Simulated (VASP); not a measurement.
The system is Ru.

```
Ru
1.0
     2.70783    0.00000    0.00000
    -1.35391    2.34505    0.00000
     0.00000    0.00000    4.26810
Ru
2
Direct
  0.33333 0.66667 0.25000
  0.66667 0.33333 0.75000
```

```yaml
Program: VASP 6.6.1
Task: relaxation of cell and atoms
Functional: PBE
Potentials_or_basis: VASP PAW PBE potentials, release 64 (Ru_pv)
Cutoff: 500 eV
k_mesh: 16 × 16 × 9
Occupations: methfessel-paxton, width 0.1 eV
Spin: no spin polarisation
```

At the start: pressure 5.0 GPa; volume 13.55 Å³/atom.

Where does the relaxation end?

Over 6 steps the energy falls by 3.2 meV/atom and the volume is 13.76 Å³/atom (+1.5 %); space group P6_3/mmc (No. 194, to 0.1 Å) before and after.

The path:
```
step  energy change (eV)  largest force (eV/Å)  pressure (GPa)  volume (Å³)
   1              0.0000                0.0000            4.97        27.10
   2              0.0458                0.0000          -12.63        28.78
   3             -0.0063                0.0000           -0.09        27.53
   4             -0.0063                0.0000            0.01        27.52
   5             -0.0064                0.0000            0.00        27.52
   6             -0.0064                0.0000            0.02        27.52
```

Final structure:
```cif
data_structure
_symmetry_space_group_name_H-M 'P 1'
_symmetry_Int_Tables_number 1
_cell_length_a 2.7226
_cell_length_b 2.7226
_cell_length_c 4.2867
_cell_angle_alpha 90.000
_cell_angle_beta 90.000
_cell_angle_gamma 120.000
_cell_volume 27.52
loop_
_atom_site_label
_atom_site_type_symbol
_atom_site_fract_x
_atom_site_fract_y
_atom_site_fract_z
_atom_site_occupancy
Ru1 Ru 0.33333 0.66667 0.25000 1
Ru2 Ru 0.66667 0.33333 0.75000 1
```

Time and hardware: the PBE cell relaxation behind this (2 atoms in its input) needed 3.2 min on one MPI rank of Intel Xeon (Emerald Rapids). Launch command: `mpirun -np 1 vasp_std > vasp.out`. The host was shared with other jobs.
